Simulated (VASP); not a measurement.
# Sr4Ti3BiO12 (a cell with a defect) in VASP: single point with PBEsol

Aim: the single point of Sr4Ti3BiO12 (a cell with a defect) with PBEsol.

Program: VASP 6.6.1. These are calculated values, not measurements. Logs are shortened: lines on timing, memory, paths and dates and some standing lists are left out, and cuts for length are marked.

**1. The cell of the first run**

The cell holds a defect, 40 atoms: a = 7.783 Å, b = 7.783 Å, c = 7.783 Å, α = 90.00°, β = 90.00°, γ = 90.00°.

**2. Single point, PBEsol**

File INCAR:

```
SYSTEM = Sr4Ti3BiO12
PREC = Accurate
ENCUT = 520
EDIFF = 1E-6
ISMEAR = -1
SIGMA = 0.05
LREAL = Auto
LASPH = .TRUE.
NELM = 120
ALGO = Normal
ISIF = 2
LWAVE = .FALSE.
LCHARG = .FALSE.
GGA = PS
ISYM = -1
NBANDS = 189
GGA_COMPAT = .FALSE.
```

File KPOINTS:

```
explicit points
1
Reciprocal
  0.25000000   0.25000000   0.25000000 1
```

File POSCAR:

```
Sr4Ti3BiO12
1.0
    7.7828210000      0.0000000000      0.0000000000
    0.0000000000      7.7828210000      0.0000000000
    0.0000000000      0.0000000000      7.7828210000
Sr Bi Ti O
8 2 6 24
Direct
    0.9797450000      0.9972810000      0.9979800000
    0.9919350000      0.9911080000      0.4977870000
    0.9784980000      0.5076500000      0.9998600000
    0.9842810000      0.4852560000      0.5040250000
    0.5117900000      0.0141690000      0.0000270000
    0.5202700000      0.9948620000      0.4976360000
    0.5060250000      0.5079200000      0.0001970000
    0.5192710000      0.4999160000      0.4898660000
    0.2477390000      0.2497020000      0.2481780000
    0.2503080000      0.7483260000      0.7468960000
    0.2407150000      0.2484340000      0.7480330000
    0.2429360000      0.7506840000      0.2472130000
    0.7523870000      0.2449670000      0.2430380000
    0.7409090000      0.2490530000      0.7453610000
    0.7460000000      0.7455330000      0.2492360000
    0.7490890000      0.7486670000      0.7488260000
    0.2315420000      0.1744540000      0.9739570000
    0.2820960000      0.3132550000      0.5222640000
    0.2758260000      0.8131000000      0.0039130000
    0.2259460000      0.6816770000      0.4900240000
    0.7855310000      0.2548260000      0.0015590000
    0.7153650000      0.2461700000      0.5063020000
    0.7314740000      0.7444400000      0.9976630000
    0.7703170000      0.7576910000      0.5001410000
    0.9768090000      0.2369700000      0.3107860000
    0.9981970000      0.2382620000      0.7219610000
    0.9983760000      0.7736610000      0.2287410000
    0.9895170000      0.7680580000      0.7734500000
    0.5207570000      0.2851580000      0.2198780000
    0.5052480000      0.2609990000      0.7852380000
    0.5058470000      0.7322660000      0.2662780000
    0.5107600000      0.7304930000      0.7197970000
    0.2728140000      0.9765410000      0.3147090000
    0.2633430000      0.0044840000      0.6795370000
    0.2350710000      0.5227730000      0.1792880000
    0.2345280000      0.4916500000      0.8155910000
    0.7321290000      0.0010940000      0.2418050000
    0.7373580000      0.9988970000      0.7579680000
    0.7734880000      0.5051080000      0.2565410000
    0.7628460000      0.5013330000      0.7452280000
```

Potentials or basis: VASP PAW PBE potentials, release 64 (Sr_sv, Bi_d, Ti_sv, O).

Launch:

```console
$ cat potpaw_PBE.64/Sr_sv/POTCAR potpaw_PBE.64/Bi_d/POTCAR potpaw_PBE.64/Ti_sv/POTCAR potpaw_PBE.64/O/POTCAR > POTCAR
$ mpirun -np 1 vasp_std > vasp.out
```

OUTCAR:

```text
SYSTEM = Sr4Ti3BiO12
   PREC = Accurate
   ENCUT = 520
   EDIFF = 1E-6
   ISMEAR = -1
   LREAL = Auto
   LASPH = .TRUE.
   NELM = 120
   ISIF = 2
   GGA = PS
   ISYM = -1

 ion  position               nearest neighbor table
   1  0.980  0.997  0.998-  17 2.40  28 2.50  27 2.51  21 2.51  38 2.65  37 2.70  19 2.71  23 2.76
                            26 2.86  25 3.07  13 3.24  16 3.28  15 3.31  34 3.32  14 3.34  33 3.36
   2  0.992  0.991  0.498-  25 2.41  24 2.51  34 2.54  26 2.60  33 2.61  27 2.69  28 2.76  38 2.83
                            37 2.84  22 2.93  20 3.02  16 3.31  15 3.33  12 3.33  13 3.36  10 3.37
   3  0.978  0.508  1.000-  35 2.44  36 2.46  21 2.48  39 2.56  40 2.60  23 2.66  28 2.69  27 2.74
                            26 3.02  25 3.21  15 3.24  16 3.24  17 3.26  13 3.30  19 3.32  14 3.38
   4  0.984  0.485  0.504-  20 2.43  25 2.45  39 2.53  40 2.55  26 2.57  18 2.68  24 2.70  22 2.80
                            28 3.04  27 3.10  36 3.11  35 3.21  14 3.24  13 3.30  11 3.31  16 3.34
   5  0.512  0.014  0.000-  19 2.41  17 2.52  30 2.55  37 2.55  38 2.58  23 2.71  29 2.72  21 2.84
                            31 3.02  33 3.09  32 3.10  34 3.16  13 3.21  14 3.23   9 3.36  15 3.38
   6  0.520  0.995  0.498-  33 2.40  34 2.45  22 2.48  37 2.59  38 2.64  24 2.68  32 2.69  31 2.73
                            30 3.05  18 3.10  29 3.13  14 3.25  15 3.25  16 3.27  13 3.31  20 3.35
   7  0.506  0.508  0.000-  29 2.44  35 2.53  23 2.54  30 2.55  36 2.56  31 2.71  32 2.79  40 2.82
                            39 2.88  21 2.93  19 2.98  15 3.27  16 3.30  14 3.37  17 3.37  10 3.37
   8  0.519  0.500  0.490-  18 2.36  22 2.50  31 2.51  32 2.54  29 2.68  20 2.69  39 2.69  40 2.75
                            24 2.80  30 2.96  15 3.21  14 3.28  35 3.28  13 3.30  16 3.32  36 3.37
   9  0.248  0.250  0.248-  29 2.15  25 2.17  35 2.19  33 2.20  18 2.21  17 2.22   5 3.36   4 3.40
[... 37 lines left out ...]
  39  0.773  0.505  0.257-  15 1.88  13 2.03   4 2.53   3 2.56   8 2.69   7 2.88
  40  0.763  0.501  0.745-  16 1.93  14 1.97   4 2.55   3 2.60   8 2.75   7 2.82

IMPORTANT INFORMATION: All symmetrisations will be switched off!
NOSYMM: (Re-)initialisation of all symmetry stuff for point group C_1.

----------------------------------------------------------------------------------------

                                     Primitive cell

  volume of cell :     471.4234

  direct lattice vectors                    reciprocal lattice vectors
     7.782821000  0.000000000  0.000000000     0.128488115  0.000000000  0.000000000
     0.000000000  7.782821000  0.000000000     0.000000000  0.128488115  0.000000000
     0.000000000  0.000000000  7.782821000     0.000000000  0.000000000  0.128488115

  length of vectors
     7.782821000  7.782821000  7.782821000     0.128488115  0.128488115  0.128488115

  position of ions in fractional coordinates (direct lattice)
     0.979745000  0.997281000  0.997980000
     0.991935000  0.991108000  0.497787000
     0.978498000  0.507650000  0.999860000
[... 124 lines left out ...]
   EFERMI =   0.00;   METHOD = LEGACY
   ISMEAR =    -1;   SIGMA  =   0.05  broadening in eV -4-tet -1-fermi 0-gaus
   EFERMI_NEDOS =   21; number of points for ismear=-14 and -15
   IALGO  =     38    algorithm
   IMIX   =      4    mixing-type and parameters
     AMIX     =   0.40;   BMIX     =  1.00
     AMIX_MAG =   1.60;   BMIX_MAG =  1.00
  volume/ion in A,a.u.               =      11.79        79.53
  Fermi-wavevector in a.u.,A,eV,Ry     =   1.447695  2.735746 28.515362  2.095820
  Thomas-Fermi vector in A             =   2.565620
   LORBIT       =      0    0 simple, 1 ext, 2 COOP (PROOUT), +10 PAW based schemes
   GGA     = PS    functional components
   LHFCALC =     F    Hartree Fock is set to
   AEXX    =    0.0000 exact exchange contribution
   IVDW    =     0    specifies the selected vdW correction
   LEPSILON=     F    determine dielectric tensor
   LRPA    =     F    only Hartree local field effects (RPA)
 non-spin polarized calculation
  energy-cutoff  :      520.00
  volume of cell :      471.42
 maximum number of plane-waves:     12704
 NGX is ok and might be reduce to    60

 number of electron     325.9999989 magnetization

 Free energy of the ion-electron system (eV)
  ---------------------------------------------------
  ext. energy  EPLUGINS =         0.00000000
  ---------------------------------------------------
  free energy    TOTEN  =      -310.82589467 eV

  energy without entropy =     -310.82517717  energy(sigma->0) =     -310.82553592

 E-fermi :   6.3125     XC(G=0): -11.7243

 val. band max:        5.9222702541   @ k =   0.2500   0.2500   0.2500
 cond. band min:       6.7028099911   @ k =   0.2500   0.2500   0.2500
 fundamental gap:      0.7805397370
 Fermi energy:         6.3125372442

 k-point     1 :       0.2500    0.2500    0.2500
  band No.  band energies     occupation
      1     -51.6650      2.00000
      2     -51.3979      2.00000
      3     -51.3361      2.00000
      4     -51.0814      2.00000
      5     -51.0504      2.00000
      6     -51.0459      2.00000
[... 167 lines left out ...]
    174       8.4450      0.00000
    175       8.5790      0.00000
 [bands above 175 left out]

------------------------ aborting loop because EDIFF is reached ----------------------------------------

  FORCE on cell =-STRESS in cart. coord.  units (eV):
  Direction    XX          YY          ZZ          XY          YZ          ZX
  --------------------------------------------------------------------------------------
  -------------------------------------------------------------------------------------
  Total       48.7105206     37.7972515     34.3696141      1.3292054     -2.4048447     -3.2984003
  in kB      165.5473479    128.4575623    116.8084099      4.5174311     -8.1730940    -11.2099280
  external PRESSURE =     136.9377734 kB  Pullay stress =       0.0000000 kB

 VOLUME and BASIS-vectors are now :
 -----------------------------------------------------------------------------
  energy-cutoff  :      520.00
  volume of cell :      471.42
      direct lattice vectors                 reciprocal lattice vectors
     7.782821000  0.000000000  0.000000000     0.128488115  0.000000000  0.000000000
     0.000000000  7.782821000  0.000000000     0.000000000  0.128488115  0.000000000
     0.000000000  0.000000000  7.782821000     0.000000000  0.000000000  0.128488115

 POSITION                                       TOTAL-FORCE (eV/Angst)
 -----------------------------------------------------------------------------------
      7.62518      7.76166      7.76710        -0.017261     -0.017219     -0.008080
      7.72005      7.71362      3.87419        -0.013292     -0.027720      0.026924
      7.61547      3.95095      7.78173        -0.019877      0.019851     -0.011859
      7.66048      3.77666      3.92274        -0.010832      0.029248      0.017490
      3.98317      0.11027      0.00021         0.029067     -0.008806      0.000641
      4.04917      7.74283      3.87301         0.022427     -0.009463      0.009426
[... 32 lines left out ...]
      6.01992      3.93117      1.99661        -0.018535     -0.055436     -0.004258
      5.93709      3.90179      5.79998        -0.005709     -0.021176      0.001307
 -----------------------------------------------------------------------------------
    total drift:                                0.016906      0.013808      0.010555

  FREE ENERGIE OF THE ION-ELECTRON SYSTEM (eV)
  ---------------------------------------------------
  free  energy   TOTEN  =      -310.8258946698 eV

  energy  without entropy=     -310.8251771700  energy(sigma->0) =     -310.82553592
```

stdout:

```text
POSCAR found type information on POSCAR SrBiTiO
 POSCAR found :  4 types and      40 ions
 scaLAPACK will be used
 -----------------------------------------------------------------------------
|                                                                             |
|                                                                             |
|     You enforced a specific xc type in the INCAR file but a different       |
|     I HOPE YOU KNOW WHAT YOU ARE DOING!                                     |
|                                                                             |
 -----------------------------------------------------------------------------

 LDA part: xc-table for (Slater+PW92), standard interpolation
 POSCAR, INCAR and KPOINTS ok, starting setup
 FFT: planning ... GRIDC
 FFT: planning ... GRID_SOFT
 FFT: planning ... GRID
 WAVECAR not read
 entering main loop
```

Run time: 2.3 min. Hardware: 1 thread of Intel Xeon 6975P-C (Granite Rapids), shared host; peak memory 0.52 GiB.

Results:

| Quantity | Value |
| --- | --- |
| Free energy | -310.8259 eV |
| Pressure | 13.7 GPa |
| Largest force | 0.073 eV/Å |
| Band gap on the k mesh | 0.78 eV |

Forces in eV/Å, atoms in the order of the input:
```
Sr  -0.017 -0.017 -0.008
Sr  -0.013 -0.028  0.027
Sr  -0.020  0.020 -0.012
Sr  -0.011  0.029  0.017
Sr   0.029 -0.009  0.001
Sr   0.022 -0.009  0.009
Sr   0.020  0.023 -0.027
Sr   0.031  0.030  0.018
Bi   0.003 -0.005  0.007
Bi  -0.004 -0.010 -0.006
Ti   0.028  0.002 -0.001
Ti   0.017 -0.004  0.015
Ti  -0.014  0.013  0.018
Ti   0.029  0.006  0.027
Ti   0.028  0.032 -0.010
Ti   0.021  0.027  0.005
O    0.019  0.026  0.059
O   -0.023 -0.029 -0.048
O   -0.016 -0.014  0.026
O    0.012  0.012 -0.031
O   -0.016 -0.004 -0.006
O    0.022 -0.010 -0.053
O   -0.003  0.015  0.009
O   -0.005 -0.011 -0.007
O    0.057 -0.007 -0.037
O   -0.019 -0.001  0.011
O   -0.012 -0.017  0.014
O   -0.015 -0.011 -0.006
O   -0.048 -0.023  0.013
O   -0.058  0.012 -0.015
O   -0.036  0.011 -0.010
O    0.010  0.008  0.002
O   -0.025  0.061 -0.030
O   -0.001  0.047  0.013
O    0.004 -0.060  0.023
O    0.012 -0.038 -0.016
O    0.013  0.003  0.009
O    0.001  0.005  0.002
O   -0.019 -0.055 -0.004
O   -0.006 -0.021  0.001
```

Stress tensor (GPa, compression positive):
```
16.55  0.45 -1.12
 0.45 12.85 -0.82
-1.12 -0.82 11.68
```

Levels at points of the mesh, in eV from the valence-band top:
| k point | band 161 | band 162 | band 163 | band 164 | band 165 | band 166 |
| --- | --- | --- | --- | --- | --- | --- |
| (0.25, 0.25, 0.25) | -1.73 | -1.68 | 0.00 | 0.78 | 1.23 | 1.59 |

Caveat: the PAW data sets were made with another functional, which shifts forces and pressure a little; spin-orbit coupling is left out, which moves the levels of the heavy elements.
